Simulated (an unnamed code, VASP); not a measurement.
## Ga2SnO2 in VASP and in the unnamed code

```
CELL_PARAMETERS angstrom
1.58831 0.91701 9.34964
-1.58831 0.91701 9.34964
0.00000 -1.83402 9.34964
ATOMIC_POSITIONS crystal
Ga 0.42136 0.42136 0.42136
Ga 0.57864 0.57864 0.57864
Sn 0.00000 0.00000 0.00000
O 0.77973 0.77973 0.77973
O 0.22027 0.22027 0.22027
```

Change from the starting cell: species swapped into the Bi2TeSe2 type (R-3m, No. 166).

Alike in both runs: functional PBE; k mesh 4 × 4 × 4; occupations gaussian, width 0.15 eV; no spin polarisation.

The unnamed code relaxed the structure, and its values are those at the end. VASP's run is a single point on that final structure, the one shown.

|  | VASP | unnamed code |
| --- | --- | --- |
| version | VASP 6.6.1 | unnamed code |
| potentials or method | VASP PAW PBE potentials, release 64 (Ga_d, Sn_d, O) | scalar-relativistic, plane waves, PAW |
| plane-wave cutoff (eV) | 520 | 420 |
| valence electrons in the cell | 52 | 52 |

The unnamed code gave:

* gap on the k mesh at the Fermi level (eV): none
* pressure (GPa): 0.3
* rms of the force components (eV/Å): 0.012

Question: What did VASP give for the same quantities?

Answer: gap on the k mesh at the Fermi level (eV): none; pressure (GPa): 0.6; rms of the force components (eV/Å): 0.029.

A gap of «none» marks a metal or a gap that the smearing closes. The functional is the same, so the differences come from potentials, cutoffs and numerics.

The k mesh is coarse, so the values compare programs but aren't converged.

Cost of the runs:

|  | VASP | unnamed code |
| --- | --- | --- |
| wall time | not given | 26 s |
| run on | 1 core | 1 thread |
| processor | Intel Xeon 8259CL | Intel Xeon Platinum 8259CL (Skylake/Cascade Lake) |
| launch command | `mpirun -np 1 vasp_std > vasp.out` | `dft run input.yaml --threads 1 --pin off --max-ram 2560MiB --backend cpu --events-out ev --progress --plain --runs-dir out` |

Each run was timed once on a shared host, so it is rough. The unnamed code's time covers its whole relaxation, of 8 steps. The unnamed code was a development build. These times show the scale of the cost.
